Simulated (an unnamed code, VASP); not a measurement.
# ZnO: VASP beside the unnamed code

```xyz
2
Lattice="1.5084 0.8709 2.4606 -1.5084 0.8709 2.4606 0.0000 -1.7417 2.4606" Properties=species:S:1:pos:R:3 pbc="T T T"
Zn    0.0000    0.0000    0.0000
O     0.0000    0.0000    3.6909
```

Alike in both runs: task relaxation of cell and atoms; functional PBEsol; k mesh 12 × 12 × 12; occupations gaussian, width 0.02 eV; no spin polarisation.

|  | VASP | unnamed code |
| --- | --- | --- |
| version | VASP 6.6.1 | unnamed code |
| potentials or method | VASP PAW PBE potentials, release 64 (Zn, O) | scalar-relativistic, plane waves, PAW |
| plane-wave cutoff (eV) | 600 | 420 |
| valence electrons in the cell | 18 | 18 |

```tsv
	VASP	unnamed code	unnamed code less VASP
gap on the k mesh at the Fermi level, each at its own relaxed structure (eV)	0.82	0.88	+0.059
relaxed volume (Å³/atom)	9.75	9.70	-0.054
relaxed length of the cell vector where the two differ most in proportion (Å)	3.021	3.016	-0.0050
```

VASP's potentials were made for PBE, not for PBEsol.

How long it took:

- unnamed code: 7.5 s of wall time on 1 thread of an Intel Xeon Platinum 8488C (Sapphire Rapids), started by `dft run input.yaml --threads 1 --pin off --max-ram 2560MiB --backend cpu --events-out ev --progress --plain --runs-dir out`.

Each run was timed once on a host shared with other jobs, which can slow it. The unnamed code's time covers its whole relaxation, of 3 steps. The unnamed code was a development build.
